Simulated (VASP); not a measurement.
# WS2 in VASP: a series of runs, part 2 of 2

VASP 6.6.1. Earlier steps stand in the parts before.

### Step 3. Vibrations by perturbation theory, PBEsol

INCAR reads:

```
ALGO = Normal
EDIFF = 1E-8
ENCUT = 520
GGA = PS
IBRION = 8
ISIF = 2
ISMEAR = -1
LASPH = True
LCHARG = False
LREAL = False
LWAVE = False
NELM = 60
NSW = 1
PREC = Accurate
SIGMA = 0.05
```

KPOINTS reads:

```
k-points
0
Gamma
  10 10 2
```

POSCAR reads:

```
WS2
1.0
    3.1835163552      0.0000000000      0.0000000000
   -1.5917581776      2.7570060369      0.0000000000
    0.0000000000      0.0000000000     16.9505778900
W S
1 2
Direct
    0.0000000000      0.0000000000      0.0000000000
    0.3333333333      0.6666666667      0.0920005100
    0.3333333333      0.6666666667      0.9079994900
```

Potentials or basis: VASP PAW PBE potentials, release 64 (W_sv, S).

Run with:

```
$ cat potpaw_PBE.64/W_sv/POTCAR potpaw_PBE.64/S/POTCAR > POTCAR
$ mpirun -np 1 vasp_std > vasp.out
```

OUTCAR:

```text
EDIFF = 1E-8
   ENCUT = 520
   GGA = PS
   IBRION = 8
   ISIF = 2
   ISMEAR = -1
   LASPH = True
   LREAL = False
   NELM = 60
   NSW = 1
   PREC = Accurate

 ion  position               nearest neighbor table
   1  0.000  0.000  0.000-   2 2.41   3 2.41   2 2.41   3 2.41   2 2.41   3 2.41
   2  0.333  0.667  0.092-   1 2.41   1 2.41   1 2.41
   3  0.333  0.667  0.908-   1 2.41   1 2.41   1 2.41

  LATTYP: Found a hexagonal cell.
 ALAT       =     3.1835163552
 C/A-ratio  =     5.3244827413

  Lattice vectors:

 A1 = (   3.1835163552,   0.0000000000,   0.0000000000)
 A2 = (  -1.5917581776,   2.7570060369,   0.0000000000)
 A3 = (   0.0000000000,   0.0000000000,  16.9505778900)

Analysis of symmetry for initial positions (statically):
=====================================================================
 Subroutine PRICEL returns:
 Original cell was already a primitive cell.

 Routine SETGRP: Setting up the symmetry group for a
 hexagonal supercell.

 Subroutine GETGRP returns: Found 12 space group operations
 (whereof 12 operations were pure point group operations)
 out of a pool of 24 trial point group operations.

The static configuration has the point symmetry D_3h.

Analysis of symmetry for dynamics (positions and initial velocities):
=====================================================================
 Subroutine PRICEL returns:
 Original cell was already a primitive cell.

 Routine SETGRP: Setting up the symmetry group for a
 hexagonal supercell.

 Subroutine GETGRP returns: Found 12 space group operations
 (whereof 12 operations were pure point group operations)
 out of a pool of 24 trial point group operations.

The dynamic configuration has the point symmetry D_3h.

 Subroutine INISYM returns: Found 12 space group operations
 (whereof 12 operations are pure point group operations),
 and found     1 'primitive' translations

----------------------------------------------------------------------------------------

                                     Primitive cell

  volume of cell :     148.7748

  direct lattice vectors                    reciprocal lattice vectors
     3.183516355  0.000000000  0.000000000     0.314118066  0.181356150  0.000000000
    -1.591758178  2.757006037  0.000000000     0.000000000  0.362712300  0.000000000
     0.000000000  0.000000000 16.950577890     0.000000000  0.000000000  0.058995039

  length of vectors
     3.183516355  3.183516355 16.950577890     0.362712300  0.362712300  0.058995039
[... 142 lines left out ...]
      1     -75.2329      2.00000
      2     -39.4785      2.00000
      3     -39.3261      2.00000
      4     -39.3261      2.00000
      5     -16.0318      2.00000
      6     -14.3481      2.00000
[... 457 lines left out ...]
      4     -39.4165      2.00000
      5     -13.8992      2.00000
      6     -13.6031      2.00000
[... 9 lines left out ...]
     16       2.8272      0.00000
     17       3.2706      0.00000

 [... further k-points ...]
[... 5 lines left out ...]
  --------------------------------------------------------------------------------------
  -------------------------------------------------------------------------------------
  Total       -1.2728132     -1.2728132     -0.3531198      0.0000000      0.0000000      0.0000000
  in kB      -13.7071116    -13.7071116     -3.8027988      0.0000000      0.0000000      0.0000000
  external PRESSURE =     -10.4056740 kB  Pullay stress =       0.0000000 kB

 VOLUME and BASIS-vectors are now :
 -----------------------------------------------------------------------------
  energy-cutoff  :      520.00
  volume of cell :      148.77
      direct lattice vectors                 reciprocal lattice vectors
     3.183516355  0.000000000  0.000000000     0.314118066  0.181356150  0.000000000
    -1.591758178  2.757006037  0.000000000     0.000000000  0.362712300  0.000000000
     0.000000000  0.000000000 16.950577890     0.000000000  0.000000000  0.058995039

 POSITION                                       TOTAL-FORCE (eV/Angst)
 -----------------------------------------------------------------------------------
      0.00000      0.00000      0.00000         0.000000     -0.000000      0.000000
     -0.00000      1.83800      1.55946        -0.000000      0.000000     -0.104158
     -0.00000      1.83800     15.39112        -0.000000     -0.000000      0.104158
 -----------------------------------------------------------------------------------
    total drift:                                0.000000     -0.000000     -0.000000

  FREE ENERGIE OF THE ION-ELECTRON SYSTEM (eV)
  ---------------------------------------------------
  free  energy   TOTEN  =       -25.2355071725 eV

  energy  without entropy=      -25.2355071721  energy(sigma->0) =      -25.23550717

[... ionic steps 2 to 3 ...]

--------------------------------------- Ionic step        4  -------------------------------------------

------------------------ aborting loop because EDIFF is reached ----------------------------------------
[... 11 lines left out ...]
[... ionic steps 8 to 8 ...]

--------------------------------------- Ionic step        9  -------------------------------------------

 Free energy of the ion-electron system (eV)
  ---------------------------------------------------
  ---------------------------------------------------
  free energy    TOTEN  =        -0.15217549 eV

  energy without entropy =       -0.15217549

------------------------ aborting loop because EDIFF is reached ----------------------------------------

 INTERNAL STRAIN TENSOR  FOR ION    2  DIRECTION 3   (eV/Angst):
 -----------------------------------------------------------------------------
   -11.21730 -0.00000  0.00000
    -0.00000-11.21730  0.00000
     0.00000  0.00000-31.17704

 INTERNAL STRAIN TENSOR FOR ION    3 for displacements in x,y,z  (eV/Angst):
          X           Y           Z          XY          YZ          ZX
  --------------------------------------------------------------------------------
  x    -0.00000     0.00000    -0.00000     3.26928     0.00000    14.51553
  y     3.26928    -3.26928     0.00000     0.00000    15.80773     0.00000
  z    11.21730    11.21730    31.17704    -0.00000     0.00000    -0.00000

 SECOND DERIVATIVES (NOT SYMMETRIZED)
 ------------------------------------
               1X          1Y          1Z          2X          2Y          2Z          3X          3Y          3Z
  1X   -21.204920    0.000000    0.000000   10.602460    0.000000    0.000000   10.602460    0.000000    0.000000
  1Y     0.000000  -21.204920    0.000000    0.000000   10.602460    0.000000    0.000000   10.602460    0.000000
  1Z     0.000000    0.000000  -32.275039   -0.000000    0.000000   16.137519   -0.000000   -0.000000   16.137519
  2X    10.608804   -0.000000    0.000000  -10.273603    0.000000    0.000000   -0.335201    0.000000   -0.000000
  2Y     0.000000   10.608804   -0.000000   -0.000000  -10.273603    0.000000    0.000000   -0.335201    0.000000
  2Z     0.000000    0.000000   16.142413    0.000000    0.000000  -18.037216    0.000000    0.000000    1.894804
  3X    10.608804   -0.000000    0.000000   -0.335201   -0.000000   -0.000000  -10.273603    0.000000   -0.000000
  3Y     0.000000   10.608804    0.000000    0.000000   -0.335201    0.000000   -0.000000  -10.273603    0.000000
  3Z     0.000000   -0.000000   16.142413   -0.000000    0.000000    1.894804    0.000000    0.000000  -18.037216

 Eigenvectors and eigenvalues of the dynamical matrix
 ----------------------------------------------------

   1 f  =   12.881718 THz    80.938222 2PiTHz  429.687867 cm-1    53.274482 meV
             X         Y         Z           dx          dy          dz
      0.000000  0.000000  0.000000    -0.000000    0.000000   -0.508485
     -0.000000  1.838004  1.559462     0.000000   -0.000000    0.608869
     -0.000000  1.838004 15.391116     0.000000    0.000000    0.608869
[... 43 lines left out ...]
   9 f/i=    0.001367 THz     0.008591 2PiTHz    0.045609 cm-1     0.005655 meV
             X         Y         Z           dx          dy          dz
      0.000000  0.000000  0.000000     0.768644    0.388181   -0.000000
     -0.000000  1.838004  1.559462     0.320912    0.162067   -0.000000
     -0.000000  1.838004 15.391116     0.320912    0.162067   -0.000000

--------------------------------------------------------------------------------------------------------

 ELASTIC MODULI CONTR FROM IONIC RELAXATION (kBar)
 Direction    XX          YY          ZZ          XY          YZ          ZX
 --------------------------------------------------------------------------------
 XX        -155.4019   -116.5340   -377.9054      0.0000     -0.0000      0.0000
 YY        -116.5340   -155.4019   -377.9054      0.0000      0.0000      0.0000
 ZZ        -377.9054   -377.9054  -1050.3394      0.0000      0.0000      0.0000
 XY           0.0000      0.0000      0.0000    -19.4340      0.0000      0.0000
 YZ          -0.0000      0.0000      0.0000      0.0000   -541.5441      0.0000
 ZX           0.0000      0.0000      0.0000      0.0000      0.0000   -456.6258
 --------------------------------------------------------------------------------
```

OSZICAR:

```text
N       E                     dE             d eps       ncg     rms          rms(c)
DAV:   1     0.173979170773E+03    0.17398E+03   -0.12344E+04  1168   0.130E+03
DAV:   2    -0.135273641085E+02   -0.18751E+03   -0.18429E+03  1233   0.296E+02
DAV:   3    -0.263669664612E+02   -0.12840E+02   -0.12806E+02  1358   0.743E+01
DAV:   4    -0.265775029547E+02   -0.21054E+00   -0.21024E+00  1334   0.106E+01
[... 93 lines left out ...]
RMM:  14    -0.152175420397E+00    0.15926E-06    0.61705E-08  1766   0.133E-04    0.221E-05
RMM:  15    -0.152175459790E+00   -0.39393E-07   -0.72859E-08  1787   0.776E-05    0.923E-06
RMM:  16    -0.152175477535E+00   -0.17745E-07    0.25025E-08  1673   0.522E-05    0.604E-06
RMM:  17    -0.152175492771E+00   -0.15236E-07    0.32320E-08  1736   0.214E-05    0.411E-06
RMM:  18    -0.152175487066E+00    0.57047E-08    0.19828E-08  1701   0.171E-05    0.224E-06
 Linear response finished
```

stdout:

```text
POSCAR found type information on POSCAR W S
 POSCAR found :  2 types and       3 ions
 scaLAPACK will be used
 -----------------------------------------------------------------------------
|                                                                             |
|                                                                             |
|     You enforced a specific xc type in the INCAR file but a different       |
|     I HOPE YOU KNOW WHAT YOU ARE DOING!                                     |
|                                                                             |
 -----------------------------------------------------------------------------

 LDA part: xc-table for (Slater+PW92), standard interpolation
 POSCAR, INCAR and KPOINTS ok, starting setup
 FFT: planning ... GRIDC
 FFT: planning ... GRID_SOFT
 FFT: planning ... GRID
 WAVECAR not read
 entering main loop
 Linear response reoptimize wavefunctions to high precision
 Linear response DOF=           4
 Linear response progress:
 first order change of Fermi-energy  -0.23860E-03
 force on displaced ion       1 direction 1 : -21.205   0.004   0.000
 Linear response progress:
 first order change of Fermi-energy   0.12837E-05
 force on displaced ion       1 direction 3 :  -0.000   0.000 -32.275
 Linear response progress:
 first order change of Fermi-energy   0.88117E-04
 force on displaced ion       2 direction 1 : -10.274   0.001   0.000
 Linear response progress:
 first order change of Fermi-energy  -0.13764E+01
 force on displaced ion       2 direction 3 :   0.000  -0.000 -18.037
 Linear response finished
```

Wall time 9.7 min (1 thread of Intel Xeon 6975P-C (Granite Rapids), shared host); peak memory 0.71 GiB.

Results:

```
Highest phonon frequency at Γ, LO-TO splitting left out : 430 cm⁻¹
```

Phonon frequencies in cm⁻¹ (negative: imaginary):
```
              q point                    frequencies
(0.000, 0.000, 0.000)  0 0 0 290 290 348 348 411 430
```

Caveat: the cell stands under pressure or tension, which shifts response properties; there is no dipole correction, which matters where the two faces differ; the PAW data sets were made with another functional, which shifts forces and pressure a little; spin-orbit coupling is left out, which moves the levels of the heavy elements.
